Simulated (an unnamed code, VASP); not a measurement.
**HfBeC2N in VASP and in the unnamed code**

```
Hf Be C N
1.0
     3.21342    0.00000    0.00000
     0.00000    4.82256    0.00000
    -0.16447    0.00000    6.42915
Hf Be C N
2 2 4 2
Cartesian
  1.8380 4.8140 1.3524
  1.7557 0.0086 4.5670
  0.0876 2.9498 3.0558
  0.0054 1.8727 6.2704
  2.5094 2.3893 1.5891
  2.4272 2.4332 4.8036
  1.5988 2.4469 0.6688
  1.5166 2.3756 3.8834
  0.1504 4.6803 2.9911
  0.0682 0.1422 6.2057
```

Change from the starting cell: the structure that the rattled cell fell into.

Alike in both runs: task single point; functional PBE; k mesh 6 × 4 × 4; occupations gaussian, width 0.1 eV; no spin polarisation.

|  | VASP | unnamed code |
| --- | --- | --- |
| version | VASP 6.6.1 | unnamed code |
| potentials or method | VASP PAW PBE potentials, release 64 (Hf_pv, Be, C, N) | scalar-relativistic, plane waves, PAW |
| plane-wave cutoff (eV) | 520 | 420 |
| valence electrons in the cell | 50 | 82 |

```csv
,VASP,unnamed code,unnamed code less VASP
gap on the k mesh at the Fermi level (eV),none,none,-
pressure (GPa),-1.8,-0.9,+0.89
"traceless stress, the component that is largest in VASP (GPa)",1.28,1.40,+0.119
rms of the force components (eV/Å),0.110,0.104,-0.0063
```

Atom by atom the forces differ by 0.031 eV/Å (rms over components). A gap of «none» marks a metal or a gap that the smearing closes. VASP's potentials hold 50 valence electrons a cell and the unnamed code's 82, so a difference there can come from the potentials and not from the codes.

Neither program's run includes spin-orbit coupling.

Time and hardware:

- unnamed code: 13 s of wall time on 1 thread of an Intel Xeon Platinum 8488C (Sapphire Rapids), started by `dft run input.yaml --threads 1 --pin off --max-ram 2048MiB --backend cpu --events-out ev --progress --plain --runs-dir out`.

Each run was timed once on a host shared with other jobs, which can slow it. A time includes anything else that the run computed. The unnamed code was a development build.
